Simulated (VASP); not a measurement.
# LiBr (Fm-3m) in VASP: a series of runs

Runs on LiBr. Level: PBEsol. Tasks: single point.

Everything below comes from runs of VASP 6.6.1. Logs are shortened: lines on timing, memory, paths and dates and some standing lists are left out, and cuts for length are marked.

## 1. The cell of the first run

Symmetry: Fm-3m, No. 225, cubic system. The conventional cell has a = 5.501 Å, b = 5.501 Å, c = 5.501 Å, α = 90.00°, β = 90.00°, γ = 90.00°. Br (site symmetry m-3m) has 6 Li at 2.75 Å within 3.6 Å. Within 3.6 Å of Li (site symmetry m-3m) lie 6 Br at 2.75 Å.

## 2. Single point, PBEsol

Input file INCAR:

```
SYSTEM = LiBr
PREC     = Accurate       ! precision mode
ENCUT    = 750            ! plane-wave cutoff, eV
EDIFF    = 1E-6           ! SCF threshold, eV
ISMEAR   = -1             ! smearing method
SIGMA    = 0.05           ! smearing width, eV
LREAL    = .FALSE.        ! projectors in reciprocal space
LASPH    = .TRUE.         ! aspherical terms in the spheres
NELM     = 120            ! most SCF steps
ALGO     = Normal         ! electronic algorithm
ISIF     = 2              ! what is computed and relaxed
LWAVE    = .FALSE.        ! write WAVECAR
LCHARG   = .FALSE.        ! write CHGCAR
GGA      = PS             ! functional
NBANDS   = 12             ! bands
GGA_COMPAT= .FALSE.
```

Input file KPOINTS:

```
Automatic mesh
0
G
  8 8 8
  0 0 0
```

Input file POSCAR:

```
LiBr
1.0
    0.0000000000      2.7506500000      2.7506500000
    2.7506500000      0.0000000000      2.7506500000
    2.7506500000      2.7506500000      0.0000000000
Br Li
1 1
Direct
    0.5000000000      0.5000000000      0.5000000000
    0.0000000000      0.0000000000      0.0000000000
```

Potentials or basis: VASP PAW PBE potentials, release 64 (Br, Li_sv).

Command:

```
cat potpaw_PBE.64/Br/POTCAR potpaw_PBE.64/Li_sv/POTCAR > POTCAR
mpirun -np 1 vasp_std > vasp.out
```

OUTCAR:

```text
SYSTEM = LiBr
   PREC = Accurate
   ENCUT = 750
   EDIFF = 1E-6
   ISMEAR = -1
   LREAL = .FALSE.
   LASPH = .TRUE.
   NELM = 120
   ISIF = 2
   GGA = PS

 ion  position               nearest neighbor table
   1  0.500  0.500  0.500-
   2  0.000  0.000  0.000-

  LATTYP: Found a face centered cubic cell.
 ALAT       =     5.5013000000

  Lattice vectors:

 A1 = (   0.0000000000,   2.7506500000,   2.7506500000)
 A2 = (   2.7506500000,   0.0000000000,   2.7506500000)
 A3 = (   2.7506500000,   2.7506500000,   0.0000000000)

Analysis of symmetry for initial positions (statically):
=====================================================================
 Subroutine PRICEL returns:
 Original cell was already a primitive cell.

 Routine SETGRP: Setting up the symmetry group for a
 face centered cubic supercell.

 Subroutine GETGRP returns: Found 48 space group operations
 (whereof 48 operations were pure point group operations)
 out of a pool of 48 trial point group operations.

The static configuration has the point symmetry O_h .

Analysis of symmetry for dynamics (positions and initial velocities):
=====================================================================
 Subroutine PRICEL returns:
 Original cell was already a primitive cell.

 Routine SETGRP: Setting up the symmetry group for a
 face centered cubic supercell.

 Subroutine GETGRP returns: Found 48 space group operations
 (whereof 48 operations were pure point group operations)
 out of a pool of 48 trial point group operations.

The dynamic configuration has the point symmetry O_h .

 Subroutine INISYM returns: Found 48 space group operations
 (whereof 48 operations are pure point group operations),
 and found     1 'primitive' translations

----------------------------------------------------------------------------------------

                                     Primitive cell

  volume of cell :      41.6233

  direct lattice vectors                    reciprocal lattice vectors
     0.000000000  2.750650000  2.750650000    -0.181775217  0.181775217  0.181775217
     2.750650000  0.000000000  2.750650000     0.181775217 -0.181775217  0.181775217
     2.750650000  2.750650000  0.000000000     0.181775217  0.181775217 -0.181775217

  length of vectors
     3.890006535  3.890006535  3.890006535     0.314843911  0.314843911  0.314843911

  position of ions in fractional coordinates (direct lattice)
     0.500000000  0.500000000  0.500000000
[... 80 lines left out ...]
   EDIFFG = 0.1E-04   stopping-criterion for IOM
   NSW    =      0    number of steps for IOM
   IBRION =     -1    ionic relax: 0-MD 1-quasi-New 2-CG
   NFREE  =      0    steps in history (QN), initial steepest desc. (CG)
   ISIF   =      2    stress and relaxation
   ISYM   =      2    0-nonsym 1-usesym 2-fastsym
   POTIM  = 0.5000    time-step for ionic-motion
   TEBEG  =    0.0;   TEEND  =   0.0 temperature during run
   PSTRESS=    0.0 pullay stress
   NELECT =      10.0000    total number of electrons
   NUPDOWN=      -1.0000    fix difference up-down
   EMIN   =  10.00;   EMAX   =-10.00  energy-range for DOS
   EFERMI =   0.00;   METHOD = LEGACY
   ISMEAR =    -1;   SIGMA  =   0.05  broadening in eV -4-tet -1-fermi 0-gaus
   EFERMI_NEDOS =   21; number of points for ismear=-14 and -15
   IALGO  =     38    algorithm
   IMIX   =      4    mixing-type and parameters
     AMIX     =   0.40;   BMIX     =  1.00
     AMIX_MAG =   1.60;   BMIX_MAG =  1.00
  volume/ion in A,a.u.               =      20.81       140.44
  Fermi-wavevector in a.u.,A,eV,Ry     =   1.017723  1.923217 14.092366  1.035760
  Thomas-Fermi vector in A             =   2.151140
   LORBIT       =      0    0 simple, 1 ext, 2 COOP (PROOUT), +10 PAW based schemes
   GGA     = PS    functional components
   LHFCALC =     F    Hartree Fock is set to
   AEXX    =    0.0000 exact exchange contribution
   IVDW    =     0    specifies the selected vdW correction
   LEPSILON=     F    determine dielectric tensor
   LRPA    =     F    only Hartree local field effects (RPA)
 non-spin polarized calculation
  energy-cutoff  :      750.00
  volume of cell :       41.62
 maximum number of plane-waves:      1964
   NGX = 17   NGY = 17   NGZ = 17

 number of electron      10.0000001 magnetization

 Free energy of the ion-electron system (eV)
  ---------------------------------------------------
  ext. energy  EPLUGINS =         0.00000000
  ---------------------------------------------------
  free energy    TOTEN  =        -6.92696069 eV

  energy without entropy =       -6.92696069  energy(sigma->0) =       -6.92696069

 E-fermi :   1.2798     XC(G=0):  -8.5850

 val. band max:        0.2339626325   @ k =   0.0000   0.0000   0.0000
 cond. band min:       5.0008771703   @ k =   0.0000   0.0000   0.0000
 fundamental gap:      4.7669145378
 Fermi energy:         1.2798099079

 k-point     1 :       0.0000    0.0000    0.0000
  band No.  band energies     occupation
      1     -43.4377      2.00000
      2     -13.2243      2.00000
      3       0.2340      2.00000
      4       0.2340      2.00000
      5       0.2340      2.00000
      6       5.0009      0.00000
      7      10.6212      0.00000
      8      10.6212      0.00000
      9      10.6212      0.00000
     10      12.4036      0.00000
     11      12.4036      0.00000
     12      12.4036      0.00000
[... 331 lines left out ...]
 k-point    24 :      -0.3750    0.2500    0.1250
  band No.  band energies     occupation
      1     -43.4364      2.00000
      2     -12.6564      2.00000
      3      -2.4073      2.00000
      4      -1.1357      2.00000
      5      -0.3849      2.00000
      6       7.1499      0.00000
      7       8.0338      0.00000
      8       9.3694      0.00000
      9      10.7855      0.00000
     10      13.6756      0.00000
     11      14.1059      0.00000
     12      16.7717      0.00000

 [... further k-points ...]
[... 5 lines left out ...]
  --------------------------------------------------------------------------------------
  -------------------------------------------------------------------------------------
  Total       -0.3388572     -0.3388572     -0.3388572      0.0000000     -0.0000000      0.0000000
  in kB      -13.0434145    -13.0434145    -13.0434145      0.0000000     -0.0000000      0.0000000
  external PRESSURE =     -13.0434145 kB  Pullay stress =       0.0000000 kB

 VOLUME and BASIS-vectors are now :
 -----------------------------------------------------------------------------
  energy-cutoff  :      750.00
  volume of cell :       41.62
      direct lattice vectors                 reciprocal lattice vectors
     0.000000000  2.750650000  2.750650000    -0.181775217  0.181775217  0.181775217
     2.750650000  0.000000000  2.750650000     0.181775217 -0.181775217  0.181775217
     2.750650000  2.750650000  0.000000000     0.181775217  0.181775217 -0.181775217

 POSITION                                       TOTAL-FORCE (eV/Angst)
 -----------------------------------------------------------------------------------
      2.75065      2.75065      2.75065        -0.000000      0.000000      0.000000
      0.00000      0.00000      0.00000         0.000000     -0.000000     -0.000000
 -----------------------------------------------------------------------------------
    total drift:                                0.000000      0.000000      0.000000

  FREE ENERGIE OF THE ION-ELECTRON SYSTEM (eV)
  ---------------------------------------------------
  free  energy   TOTEN  =        -6.9269606925 eV

  energy  without entropy=       -6.9269606924  energy(sigma->0) =       -6.92696069
```

OSZICAR:

```text
N       E                     dE             d eps       ncg     rms          rms(c)
DAV:   1     0.499975493080E+02    0.49998E+02   -0.46778E+03   696   0.955E+02
DAV:   2    -0.357180939688E+01   -0.53569E+02   -0.51382E+02   884   0.155E+02
DAV:   3    -0.686655505832E+01   -0.32947E+01   -0.32840E+01   908   0.401E+01
DAV:   4    -0.696084748259E+01   -0.94292E-01   -0.94257E-01   976   0.638E+00
DAV:   5    -0.696152680729E+01   -0.67932E-03   -0.67932E-03   892   0.580E-01    0.199E+00
DAV:   6    -0.692813836180E+01    0.33388E-01   -0.54178E-02   884   0.105E+00    0.118E+00
DAV:   7    -0.692591270524E+01    0.22257E-02   -0.30820E-02  1024   0.891E-01    0.390E-01
DAV:   8    -0.692694940983E+01   -0.10367E-02   -0.25689E-03   840   0.333E-01    0.498E-02
DAV:   9    -0.692694690883E+01    0.25010E-05   -0.85703E-05   856   0.671E-02    0.194E-02
DAV:  10    -0.692696004778E+01   -0.13139E-04   -0.19950E-05   828   0.317E-02    0.670E-03
DAV:  11    -0.692696069254E+01   -0.64476E-06   -0.19199E-06   784   0.863E-03
   1 F= -.69269607E+01 E0= -.69269607E+01  d E =-.897371E-10
```

stdout:

```text
POSCAR found type information on POSCAR BrLi
 POSCAR found :  2 types and       2 ions
 scaLAPACK will be used
 -----------------------------------------------------------------------------
|                                                                             |
|                                                                             |
|     You enforced a specific xc type in the INCAR file but a different       |
|     I HOPE YOU KNOW WHAT YOU ARE DOING!                                     |
|                                                                             |
 -----------------------------------------------------------------------------

 LDA part: xc-table for (Slater+PW92), standard interpolation
 POSCAR, INCAR and KPOINTS ok, starting setup
 FFT: planning ... GRIDC
 FFT: planning ... GRID_SOFT
 FFT: planning ... GRID
 WAVECAR not read
 entering main loop
```

It took 24 s on 1 thread of AMD EPYC 7R43 (Zen 3), shared host; peak memory 0.17 GiB.

Results:

```yaml
Free_energy: -6.9270 eV
Pressure: -1.3 GPa
Band_gap_on_the_k_mesh: 4.77 eV, direct
```

Caveat: the PAW data sets were made with another functional, which shifts forces and pressure a little.

## 3. Single point, PBEsol (volume scaled by 0.94)

Input file INCAR:

```
PREC = Accurate
ENCUT = 750
EDIFF = 1E-6
ISMEAR = -1
SIGMA = 0.05
LREAL = False
LASPH = True
NELM = 120
ALGO = Normal
ISIF = 2
LWAVE = False
LCHARG = False
GGA = PS
NBANDS = 12
GGA_COMPAT = False
```

Input file KPOINTS:

```
regular mesh
0
Gamma
  8 8 8
```

Input file POSCAR:

```
LiBr
1.0
    0.0000000000      2.6944985299      2.6944985299
    2.6944985299      0.0000000000      2.6944985299
    2.6944985299      2.6944985299      0.0000000000
Br Li
1 1
Direct
    0.5000000000      0.5000000000      0.5000000000
    0.0000000000      0.0000000000      0.0000000000
```

Potentials or basis: VASP PAW PBE potentials, release 64 (Br, Li_sv).

Command:

```
cat potpaw_PBE.64/Br/POTCAR potpaw_PBE.64/Li_sv/POTCAR > POTCAR
mpirun -np 1 vasp_std > vasp.out
```

It took 9.1 s on 1 thread of Intel Xeon Platinum 8559C (Emerald Rapids), shared host; peak memory 0.2 GiB.

Results (log left out):

- Free energy: -6.9347 eV
- Pressure: 0.3 GPa
- Band gap on the k mesh: 5.04 eV, direct

Levels at points of the mesh, in eV from the valence-band top:
| k point | band 3 | band 4 | band 5 | band 6 | band 7 | band 8 |
| --- | --- | --- | --- | --- | --- | --- |
| (0.00, 0.00, 0.00) | 0.00 | 0.00 | 0.00 | 5.04 | 10.43 | 10.43 |
| (0.50, 0.00, 0.00) | -3.20 | -0.30 | -0.30 | 5.49 | 8.03 | 8.03 |
| (0.50, 0.50, 0.00) | -3.23 | -1.28 | -1.28 | 6.24 | 6.83 | 12.01 |

Caveat: the PAW data sets were made with another functional, which shifts forces and pressure a little. A k mesh can miss the band edges.
